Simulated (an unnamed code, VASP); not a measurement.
Na2H5 in VASP and in the unnamed code

```
CELL_PARAMETERS angstrom
-3.52077 3.52077 2.77658
3.52077 -3.52077 2.77658
3.52077 3.52077 -2.77658
ATOMIC_POSITIONS crystal
Na 0.75000 0.25000 0.50000
Na 0.25000 0.75000 0.50000
H 0.80138 0.04487 0.84625
H 0.19862 0.95513 0.15375
H 0.04487 0.19862 0.24349
H 0.95513 0.80138 0.75651
H 0.00000 0.00000 0.00000
```

Alike in both runs: task relaxation of cell and atoms; functional PBE; k mesh 4 × 4 × 4; occupations gaussian, width 0.1 eV; no spin polarisation.

|  | VASP | unnamed code |
| --- | --- | --- |
| version | VASP 6.6.1 | unnamed code |
| potentials or method | VASP PAW PBE potentials, release 64 (Na_pv, H) | scalar-relativistic, plane waves, PAW |
| plane-wave cutoff (eV) | 600 | 420 |
| valence electrons in the cell | 19 | 23 |

|  | VASP | unnamed code | unnamed code less VASP |
| --- | --- | --- | --- |
| gap on the k mesh at the Fermi level, each at its own relaxed structure (eV) | none | none | - |
| relaxed volume (Å³/atom) | 14.58 | 14.71 | +0.126 |
| relaxed length of the cell vector where the two differ most in proportion (Å) | 5.150 | 5.161 | +0.0119 |

A gap of «none» marks a metal or a gap that the smearing closes. VASP's potentials hold 19 valence electrons a cell and the unnamed code's 23, so a difference there can come from the potentials and not from the codes.

The k mesh is coarse, so the values compare programs but aren't converged. Noted on VASP's run: the volume moved by over 15 %.

Run times:

|  | VASP | unnamed code |
| --- | --- | --- |
| wall time | not given | 16 s |
| run on | 1 core | 1 thread |
| processor | virtual AMD Turin | Arm Neoverse V2 |
| launch command | `mpirun -np 1 vasp_std > vasp.out` | `dft run input.yaml --threads 1 --pin off --max-ram 2560MiB --backend cpu --events-out ev --progress --plain --runs-dir out` |

Each time is that of a single run on a host shared with other jobs, which can slow it. The unnamed code's time covers its whole relaxation, of 10 steps. The unnamed code was a development build. These times show the scale of the cost.
